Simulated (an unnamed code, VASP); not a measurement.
BaO in VASP and in the unnamed code

```xyz
2
Lattice="-0.0137 2.7383 2.7383 2.7383 -0.0137 2.7383 2.7383 2.7383 -0.0137" Properties=species:S:1:pos:R:3 pbc="T T T"
Ba    0.0000    0.0000    0.0000
O     2.7315    2.7315    2.7315
```

Change from the starting cell: equal xy, yz and zx engineering shears of -0.5 %, PAW files.

Alike in both runs: functional PBEsol; k mesh 8 × 8 × 8; no spin polarisation.

The unnamed code relaxed the structure, and its values are those at the end. VASP's run is a single point on that final structure, the one shown.

```csv
,VASP,unnamed code
version,VASP 6.6.1,unnamed code
potentials or method,"VASP PAW PBE potentials, release 64 (Ba_sv, O)","PAW with the unnamed code's default frozen-core files, scalar-relativistic"
plane-wave cutoff (eV),600,420
occupations,"gaussian, width 0.01 eV",fixed
valence electrons in the cell,16,16
```

```tsv
	VASP	unnamed code	unnamed code less VASP
gap on the k mesh at the Fermi level (eV)	1.77	1.84	+0.069
pressure (GPa)	1.8	0.0	-1.84
```

VASP's potentials were made for PBE, not for PBEsol.

Spin-orbit coupling is off throughout.

Cost of the runs:

|  | VASP | unnamed code |
| --- | --- | --- |
| wall time | not given | 3.3 s |
| run on | 1 core | 1 thread |
| processor | Intel Xeon 6975P-C | Arm Neoverse V2 |
| launch command | `mpirun -np 1 vasp_std > vasp.out` | `dft run input.yaml --threads 1 --pin off --max-ram 3072MiB --backend cpu --events-out ev --progress --plain --runs-dir out` |

Each time is that of a single run on a shared host, so it is rough. The unnamed code's time covers its whole relaxation. The unnamed code was a development build.
